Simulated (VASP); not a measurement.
# I (Cmce) in VASP: further runs

I is run at these levels: LDA; tasks: single point.

Everything below comes from runs of VASP 6.6.1. Logs are shortened: lines on timing, memory, paths and dates and some standing lists are left out, and cuts for length are marked.

## (1) The cell of the first run

Symmetry: Cmce, No. 64, orthorhombic system. Conventional cell: a = 7.177 Å, b = 4.283 Å, c = 9.627 Å, α = 90.00°, β = 90.00°, γ = 90.00°. I (site symmetry m) has 4 I at 2.80 to 3.66 Å within 3.7 Å.

## (2) Single point, LDA

The input, INCAR:

```
PREC = Accurate
ENCUT = 520
EDIFF = 1E-6
ISMEAR = 0
SIGMA = 1.0
LREAL = False
LASPH = True
NELM = 100
ALGO = Normal
ISIF = 2
LWAVE = False
LCHARG = False
NBANDS = 22
```

The input, KPOINTS:

```
regular mesh
0
Gamma
  9 9 4
```

The input, POSCAR:

```
I
1.0
    3.5886574692     -2.1413150360      0.0000000000
    3.5886574692      2.1413150360      0.0000000000
    0.0000000000      0.0000000000      9.6272130010
I
4
Direct
    0.8254264989      0.1745735011      0.1231842597
    0.6745735011      0.3254264989      0.6231842597
    0.1745735011      0.8254264989      0.8768157403
    0.3254264989      0.6745735011      0.3768157403
```

Potentials or basis: VASP PAW LDA potentials, release 64 (I).

Launch:

```bash
$ cat potpaw_LDA.64/I/POTCAR > POTCAR
$ mpirun -np 1 vasp_std > vasp.out
```

OUTCAR:

```text
PREC = Accurate
   ENCUT = 520
   EDIFF = 1E-6
   ISMEAR = 0
   LREAL = False
   LASPH = True
   NELM = 100
   ISIF = 2

 ion  position               nearest neighbor table
   1  0.825  0.175  0.123-   3 2.80   4 3.25   4 3.25
   2  0.675  0.325  0.623-   4 2.80   3 3.25   3 3.25
   3  0.175  0.825  0.877-   1 2.80   2 3.25   2 3.25
   4  0.325  0.675  0.377-   2 2.80   1 3.25   1 3.25

  LATTYP: Found a base centered orthorhombic cell.
 ALAT       =     4.2826300720
 B/A-ratio  =     1.6759128894
 C/A-ratio  =     2.2479674497

  Lattice vectors:

 A1 = (  -3.5886574692,  -2.1413150360,   0.0000000000)
 A2 = (   3.5886574692,  -2.1413150360,   0.0000000000)
 A3 = (   0.0000000000,   0.0000000000,   9.6272130010)

Analysis of symmetry for initial positions (statically):
=====================================================================
 Subroutine PRICEL returns:
 Original cell was already a primitive cell.

 Routine SETGRP: Setting up the symmetry group for a
 base centered orthorhombic supercell.

 Subroutine GETGRP returns: Found  8 space group operations
 (whereof  4 operations were pure point group operations)
 out of a pool of  8 trial point group operations.

The static configuration has the point symmetry C_2h.
 The point group associated with its full space group is D_2h.

Analysis of symmetry for dynamics (positions and initial velocities):
=====================================================================
 Subroutine PRICEL returns:
 Original cell was already a primitive cell.

 Routine SETGRP: Setting up the symmetry group for a
 base centered orthorhombic supercell.

 Subroutine GETGRP returns: Found  8 space group operations
 (whereof  4 operations were pure point group operations)
 out of a pool of  8 trial point group operations.

The dynamic configuration has the point symmetry C_2h.
 The point group associated with its full space group is D_2h.

 Subroutine INISYM returns: Found  8 space group operations
 (whereof  4 operations are pure point group operations),
 and found     1 'primitive' translations

----------------------------------------------------------------------------------------

                                     Primitive cell

  volume of cell :     147.9596

  direct lattice vectors                    reciprocal lattice vectors
     3.588657469 -2.141315036  0.000000000     0.139327870 -0.233501373  0.000000000
     3.588657469  2.141315036  0.000000000     0.139327870  0.233501373  0.000000000
     0.000000000  0.000000000  9.627213001     0.000000000  0.000000000  0.103872221

  length of vectors
     4.178958305  4.178958305  9.627213001     0.271910180  0.271910180  0.103872221

  position of ions in fractional coordinates (direct lattice)
     0.825426499  0.174573501  0.123184260
     0.674573501  0.325426499  0.623184260
     0.174573501  0.825426499  0.876815740
     0.325426499  0.674573501  0.376815740

  ion indices of the primitive-cell ions
   primitive index   ion index
                 1           1
                 2           2
                 3           3
                 4           4

----------------------------------------------------------------------------------------

 KPOINTS: regular mesh

Automatic generation of k-mesh.
 Grid dimensions read from file:
 generate k-points for:    9    9    4

 Generating k-lattice:

  Cartesian coordinates                     Fractional coordinates (reciprocal lattice)
     0.015480874 -0.025944597  0.000000000     0.111111111  0.000000000  0.000000000
     0.015480874  0.025944597  0.000000000     0.000000000  0.111111111  0.000000000
     0.000000000  0.000000000  0.025968055     0.000000000  0.000000000  0.250000000

  Length of vectors
     0.030212242  0.030212242  0.025968055

  Shift w.r.t. Gamma in fractional coordinates (k-lattice)
     0.000000000  0.000000000  0.000000000

 Subroutine IBZKPT returns following result:
 ===========================================

 Found     75 irreducible k-points:

 Following reciprocal coordinates:
            Coordinates               Weight
  0.000000  0.000000  0.000000      1.000000
  0.111111 -0.000000  0.000000      4.000000
  0.222222 -0.000000  0.000000      4.000000
  0.333333  0.000000  0.000000      4.000000
  0.444444 -0.000000  0.000000      4.000000
  0.111111  0.111111  0.000000      2.000000
[... 16 lines left out ...]
 -0.333333  0.333333  0.000000      2.000000
  0.444444  0.444444  0.000000      2.000000
 [... further k-points ...]
   k-points           NKPTS =     75   k-points in BZ     NKDIM =     75   number of bands    NBANDS=     22
   number of dos      NEDOS =    301   number of ions     NIONS =      4
   total plane-waves  NPLWV =  73728
   dimension x,y,z NGX =    32 NGY =   32 NGZ =   72
   dimension x,y,z NGXF=    64 NGYF=   64 NGZF=  144
   ions per type =               4
   NGX,Y,Z   is equivalent  to a cutoff of  12.73, 12.73, 12.43 a.u.
   NGXF,Y,Z  is equivalent  to a cutoff of  25.46, 25.46, 24.87 a.u.
 SYSTEM =  unknown system
   PREC   = accura    normal or accurate (medium, high low for compatibility)
   ISTART =      0    job   : 0-new  1-cont  2-samecut
   ICHARG =      2    charge: 1-file 2-atom 10-const
   ISPIN  =      1    spin polarized calculation?
   LNONCOLLINEAR =      F non collinear calculations
   LSORBIT =      F    spin-orbit coupling
   LASPH  =      T    aspherical Exc in radial PAW
   ENCUT  =  520.0 eV  38.22 Ry    6.18 a.u.   7.77  7.77 17.90*2*pi/ulx,y,z
   NELM   =    100;   NELMIN=  2; NELMDL= -5     # of ELM steps
   EDIFF  = 0.1E-05   stopping-criterion for ELM
   LREAL  =      F    real-space projection
   EDIFFG = 0.1E-04   stopping-criterion for IOM
   NSW    =      0    number of steps for IOM
   IBRION =     -1    ionic relax: 0-MD 1-quasi-New 2-CG
   NFREE  =      0    steps in history (QN), initial steepest desc. (CG)
   ISIF   =      2    stress and relaxation
   ISYM   =      2    0-nonsym 1-usesym 2-fastsym
   POTIM  = 0.5000    time-step for ionic-motion
   TEBEG  =    0.0;   TEEND  =   0.0 temperature during run
   PSTRESS=    0.0 pullay stress
   NELECT =      28.0000    total number of electrons
   NUPDOWN=      -1.0000    fix difference up-down
   EMIN   =  10.00;   EMAX   =-10.00  energy-range for DOS
   EFERMI =   0.00;   METHOD = LEGACY
   ISMEAR =     0;   SIGMA  =   1.00  broadening in eV -4-tet -1-fermi 0-gaus
   EFERMI_NEDOS =   21; number of points for ismear=-14 and -15
   IALGO  =     38    algorithm
   IMIX   =      4    mixing-type and parameters
     AMIX     =   0.40;   BMIX     =  1.00
     AMIX_MAG =   1.60;   BMIX_MAG =  1.00
  volume/ion in A,a.u.               =      36.99       249.62
  Fermi-wavevector in a.u.,A,eV,Ry     =   0.939896  1.776146 12.019447  0.883404
  Thomas-Fermi vector in A             =   2.067254
   LORBIT       =      0    0 simple, 1 ext, 2 COOP (PROOUT), +10 PAW based schemes
   GGA     = CA    functional components
   LHFCALC =     F    Hartree Fock is set to
   AEXX    =    0.0000 exact exchange contribution
   IVDW    =     0    specifies the selected vdW correction
   LEPSILON=     F    determine dielectric tensor
   LRPA    =     F    only Hartree local field effects (RPA)
 non-spin polarized calculation
 Gauss-broadening in eV      SIGMA  =   1.00
  energy-cutoff  :      520.00
  volume of cell :      147.96
 maximum number of plane-waves:      4004
   NGX = 15   NGY = 15   NGZ = 35

 number of electron      28.0000000 magnetization

 Free energy of the ion-electron system (eV)
  ---------------------------------------------------
  ext. energy  EPLUGINS =         0.00000000
  ---------------------------------------------------
  free energy    TOTEN  =        -8.36786468 eV

  energy without entropy =       -7.47627947  energy(sigma->0) =       -7.92207208

 E-fermi :   4.4318     XC(G=0):  -9.0078

 val. band max:        3.9990462865   @ k =   0.0000   0.0000   0.0000
 cond. band min:       4.6865578294   @ k =  -0.4444   0.4444   0.0000
 fundamental gap:      0.6875115430
 Fermi energy:         4.4317793022

 k-point     1 :       0.0000    0.0000    0.0000
  band No.  band energies     occupation
      1     -10.1006      2.00000
      2      -9.1604      2.00000
      3      -8.5512      2.00000
      4      -6.8525      2.00000
      5      -1.0886      2.00000
      6       0.9378      2.00000
[... 14 lines left out ...]
     21      10.8881      0.00000
     22      11.7390      0.00000

 k-point     2 :       0.1111   -0.0000    0.0000
  band No.  band energies     occupation
      1     -10.0295      2.00000
      2      -9.1256      2.00000
      3      -8.4965      2.00000
      4      -6.9060      2.00000
      5      -1.0434      2.00000
      6       0.7446      2.00000
[... 14 lines left out ...]
     21      11.0239      0.00000
     22      11.0635      0.00000

 k-point     3 :       0.2222   -0.0000    0.0000
  band No.  band energies     occupation
      1      -9.8279      2.00000
      2      -9.0420      2.00000
      3      -8.3445      2.00000
      4      -7.0675      2.00000
      5      -0.9889      2.00000
      6       0.0431      2.00000
[... 14 lines left out ...]
     21      11.0973      0.00000
     22      11.4792      0.00000

 k-point     4 :       0.3333    0.0000    0.0000
  band No.  band energies     occupation
      1      -9.5345      2.00000
      2      -8.9743      2.00000
      3      -8.1277      2.00000
      4      -7.3209      2.00000
      5      -1.1170      2.00000
      6      -0.7087      2.00000
[... 14 lines left out ...]
     21      11.4637      0.00000
     22      12.5011      0.00000

 k-point     5 :       0.4444   -0.0000    0.0000
  band No.  band energies     occupation
      1      -9.2272      2.00000
      2      -9.0184      2.00000
      3      -7.8813      2.00000
      4      -7.6110      2.00000
      5      -1.2876      2.00000
      6      -1.1815      2.00000
[... 14 lines left out ...]
     21      12.2157      0.00000
     22      12.2779      0.00000

 k-point     6 :       0.1111    0.1111    0.0000
  band No.  band energies     occupation
      1     -10.0535      2.00000
      2      -9.1230      2.00000
      3      -8.5093      2.00000
      4      -6.8373      2.00000
      5      -1.0433      2.00000
      6       0.8847      2.00000
[... 14 lines left out ...]
     21      11.1183      0.00000
     22      11.3287      0.00000

 k-point     7 :       0.2222    0.1111    0.0000
  band No.  band energies     occupation
      1      -9.9418      2.00000
      2      -9.0586      2.00000
      3      -8.4193      2.00000
      4      -6.8841      2.00000
      5      -0.9674      2.00000
      6       0.6472      2.00000
[... 324 lines left out ...]
      6       0.1668      2.00000
[... 14 lines left out ...]
     21      11.4744      0.00000
     22      11.8243      0.00000

 k-point    21 :       0.4444    0.3333    0.0000
  band No.  band energies     occupation
      1      -9.6665      2.00000
      2      -8.8540      2.00000
      3      -8.1799      2.00000
      4      -6.8199      2.00000
      5      -0.7340      2.00000
      6      -0.0727      2.00000
[... 14 lines left out ...]
     21      11.6897      0.00000
     22      11.9511      0.00000

 k-point    22 :      -0.4444    0.3333    0.0000
  band No.  band energies     occupation
      1      -9.4903      2.00000
      2      -8.8270      2.00000
      3      -8.0592      2.00000
      4      -7.0458      2.00000
      5      -0.8046      2.00000
      6      -0.2100      2.00000
[... 14 lines left out ...]
     21      11.7919      0.00000
     22      11.9202      0.00000

 k-point    23 :      -0.3333    0.3333    0.0000
  band No.  band energies     occupation
      1      -9.2897      2.00000
      2      -8.8796      2.00000
      3      -7.9238      2.00000
      4      -7.3633      2.00000
      5      -1.0317      2.00000
      6      -0.8263      2.00000
[... 14 lines left out ...]
     21      12.1985      0.00000
     22      12.6471      0.00000

 k-point    24 :       0.4444    0.4444    0.0000
  band No.  band energies     occupation
      1      -9.6741      2.00000
      2      -8.8291      2.00000
      3      -8.1755      2.00000
      4      -6.7245      2.00000
      5      -0.6834      2.00000
      6      -0.3510      2.00000
[... 14 lines left out ...]
     21      11.7579      0.00000
     22      12.5638      0.00000

 [... further k-points ...]

------------------------ aborting loop because EDIFF is reached ----------------------------------------

  FORCE on cell =-STRESS in cart. coord.  units (eV):
  Direction    XX          YY          ZZ          XY          YZ          ZX
  --------------------------------------------------------------------------------------
  -------------------------------------------------------------------------------------
  Total       -0.3472701      0.8927235      2.0470604      0.0000000      0.0000000      0.0000000
  in kB       -3.7604071      9.6668375     22.1665497      0.0000000      0.0000000      0.0000000
  external PRESSURE =       9.3576600 kB  Pullay stress =       0.0000000 kB

 VOLUME and BASIS-vectors are now :
 -----------------------------------------------------------------------------
  energy-cutoff  :      520.00
  volume of cell :      147.96
      direct lattice vectors                 reciprocal lattice vectors
     3.588657469 -2.141315036  0.000000000     0.139327870 -0.233501373  0.000000000
     3.588657469  2.141315036  0.000000000     0.139327870  0.233501373  0.000000000
     0.000000000  0.000000000  9.627213001     0.000000000  0.000000000  0.103872221

 POSITION                                       TOTAL-FORCE (eV/Angst)
 -----------------------------------------------------------------------------------
      3.58866     -1.39368      1.18592         0.000000      0.228818      0.228585
      3.58866     -0.74763      5.99953         0.000000     -0.228818      0.228585
      3.58866      1.39368      8.44129         0.000000     -0.228818     -0.228585
      3.58866      0.74763      3.62769         0.000000      0.228818     -0.228585
 -----------------------------------------------------------------------------------
    total drift:                               -0.000000      0.000000     -0.000000

  FREE ENERGIE OF THE ION-ELECTRON SYSTEM (eV)
  ---------------------------------------------------
  free  energy   TOTEN  =        -8.3678646837 eV

  energy  without entropy=       -7.4762794701  energy(sigma->0) =       -7.92207208
```

Wall time 2.1 min (1 thread of Intel Xeon Platinum 8375C at 2.90GHz (Ice Lake), shared host); peak memory 0.32 GiB.

What came out:

- Free energy: -8.3679 eV
- Pressure: 0.9 GPa
- Largest force: 0.323 eV/Å
- Band gap on the k mesh: 0.69 eV (least direct gap 1.04 eV)

Forces in eV/Å, atoms in the order of the input:
```
I    0.000  0.229  0.229
I    0.000 -0.229  0.229
I    0.000 -0.229 -0.229
I    0.000  0.229 -0.229
```

Caveat: so wide a smearing shifts energies and pressures; spin-orbit coupling is left out, which moves the levels of the heavy elements.

## (3) Single point, LDA

The input, INCAR:

```
SYSTEM = I
PREC = Accurate
ENCUT = 520
EDIFF = 1E-6
ISMEAR = 1
SIGMA = 0.01
LREAL = .False.
LASPH = .True.
NELM = 100
ALGO = Normal
ISIF = 2
LWAVE = .False.
LCHARG = .False.
NBANDS = 22
```

The input, KPOINTS:

```
regular mesh
0
Gamma
  9 9 4
  0 0 0
```

POSCAR is that of step 2.

Potentials or basis: VASP PAW LDA potentials, release 64 (I).

Launch:

```bash
$ cat potpaw_LDA.64/I/POTCAR > POTCAR
$ mpirun -np 1 vasp_std > vasp.out
```

Wall time 2.5 min (1 thread of Intel Xeon Platinum 8375C at 2.90GHz (Ice Lake), shared host); peak memory 0.32 GiB.

Results (log left out):

| Item | Value |
| --- | --- |
| Free energy | -8.1016 eV |
| Pressure | 0.0 GPa |
| Largest force | 0.029 eV/Å |
| Band gap on the k mesh | 0.63 eV (least direct gap 0.98 eV) |

Forces in eV/Å, atoms in the order of the input:
```
I    0.000  0.028 -0.009
I    0.000 -0.028 -0.009
I    0.000 -0.028  0.009
I    0.000  0.028  0.009
```

Stress tensor (GPa, compression positive):
```
-0.03  0.00  0.00
 0.00  0.05  0.00
 0.00  0.00 -0.15
```

Levels at points of the mesh, in eV from the valence-band top:
```tsv
k point	band 10	band 11	band 12	band 13	band 14	band 15	band 16	band 17	band 18	band 19
(0.00, 0.00, 0.00)	-1.43	-0.95	-0.94	-0.47	0.00	1.01	1.98	4.38	4.91	5.36
(0.00, 0.00, 0.50)	-1.25	-0.76	-0.76	-0.17	-0.17	1.14	1.14	5.20	5.20	5.38
```

Caveat: spin-orbit coupling is left out, which moves the levels of the heavy elements. A k mesh can miss the band edges.

## (4) Single point, LDA

The input, INCAR:

```
SYSTEM = I
ALGO = Normal
EDIFF = 1E-7
ENCUT = 520
GGA = CA
ISIF = 2
ISMEAR = -1
LASPH = .True.
LCHARG = .False.
LREAL = .False.
LWAVE = .False.
NBANDS = 22
NELM = 80
PREC = Accurate
SIGMA = 0.05
```

The input, KPOINTS:

```
k-points
0
Gamma
  12 12 5
  0 0 0
```

POSCAR is that of step 3.

Launch:

```bash
$ cat potpaw_LDA.64/I/POTCAR > POTCAR
$ mpirun -np 1 vasp_std > vasp.out
```

Wall time 6.2 min (1 thread of Intel Xeon Platinum 8375C at 2.90GHz (Ice Lake), shared host); peak memory 0.42 GiB.

Results (log left out):

```
Free energy            : -8.1011 eV
Pressure               : 0.0 GPa
Largest force          : 0.028 eV/Å
Band gap on the k mesh : 0.67 eV (least direct gap 0.94 eV)
```

Forces in eV/Å, atoms in the order of the input:
```
I    0.000  0.026 -0.010
I    0.000 -0.026 -0.010
I    0.000 -0.026  0.010
I    0.000  0.026  0.010
```

Stress tensor (GPa, compression positive):
```
-0.03  0.00  0.00
 0.00  0.06  0.00
 0.00  0.00 -0.15
```

Levels at points of the mesh, in eV from the valence-band top:
```tsv
k point	band 11	band 12	band 13	band 14	band 15	band 16	band 17	band 18
(0.00, 0.00, 0.00)	-0.95	-0.94	-0.47	0.00	1.01	1.98	4.38	4.91
(0.50, 0.00, 0.00)	-1.79	-1.79	-1.03	-1.03	2.15	2.15	4.72	4.72
(0.50, 0.50, 0.00)	-1.90	-1.79	-1.28	-0.77	0.76	1.62	4.15	5.15
```

Caveat: spin-orbit coupling is left out, which moves the levels of the heavy elements. A k mesh can miss the band edges.

## (5) Single point, LDA

The input, INCAR:

```
  PREC = Accurate
  ENCUT = 500
  EDIFF = 1E-6
  ISMEAR = 1
  SIGMA = 1.0
  LREAL = False
  LASPH = True
  NELM = 120
  ALGO = Normal
  ISIF = 2
  LWAVE = False
  LCHARG = False
  NBANDS = 22
  GGA_COMPAT = False
```

The input, KPOINTS:

```
Automatic mesh
0
Gamma
  9 9 4
```

POSCAR is that of step 4.

Launch:

```bash
$ cat potpaw_LDA.64/I/POTCAR > POTCAR
$ mpirun -np 1 vasp_std > vasp.out
```

Wall time 5.7 min (1 thread of Intel Xeon 8481C, shared host); peak memory 0.3 GiB.

It converged, with:

```yaml
Free_energy: -7.9020 eV
Pressure: -0.4 GPa
Largest_force: 0.025 eV/Å
Band_gap_on_the_k_mesh: 0.62 eV (least direct gap 0.98 eV)
```

Forces on the atoms (eV/Å):
```
I    0.000  0.002 -0.025
I    0.000 -0.002 -0.025
I    0.000 -0.002  0.025
I    0.000  0.002  0.025
```

Stress tensor (GPa, compression positive):
```
-0.05  0.00  0.00
 0.00 -0.46  0.00
 0.00  0.00 -0.83
```

Levels at points of the mesh, in eV from the valence-band top:
```
           k point  band 11  band 12  band 13  band 14  band 15  band 16  band 17  band 18
(0.00, 0.00, 0.00)    -0.95    -0.95    -0.47     0.00     1.01     1.97     4.38     4.91
(0.00, 0.00, 0.50)    -0.77    -0.77    -0.18    -0.18     1.13     1.13     5.20     5.20
```

Caveat: so wide a smearing shifts energies and pressures; spin-orbit coupling is left out, which moves the levels of the heavy elements. A k mesh can miss the band edges.

## (6) The runs side by side

```csv
k mesh,cutoff (eV),smearing,gap on the mesh (eV),pressure (GPa),largest force (eV/Å)
9 × 9 × 4,520,gaussian 1 eV,0.69,0.9,0.32
9 × 9 × 4,520,methfessel-paxton 0.01 eV,0.63,0.0,0.03
12 × 12 × 5,520,fermi-dirac 0.05 eV,0.67,0.0,0.03
9 × 9 × 4,500,methfessel-paxton 1 eV,0.62,-0.4,0.03
```

Alike in all rows: task single point; level LDA; potentials or basis VASP PAW LDA potentials, release 64 (I); no spin polarisation; cell as given.

Caveats: spin-orbit coupling is left out, which moves the levels of the heavy elements; so wide a smearing shifts energies and pressures (at least some runs).

Total energies depend on the potentials used, so only differences within one code and one set of settings carry meaning.
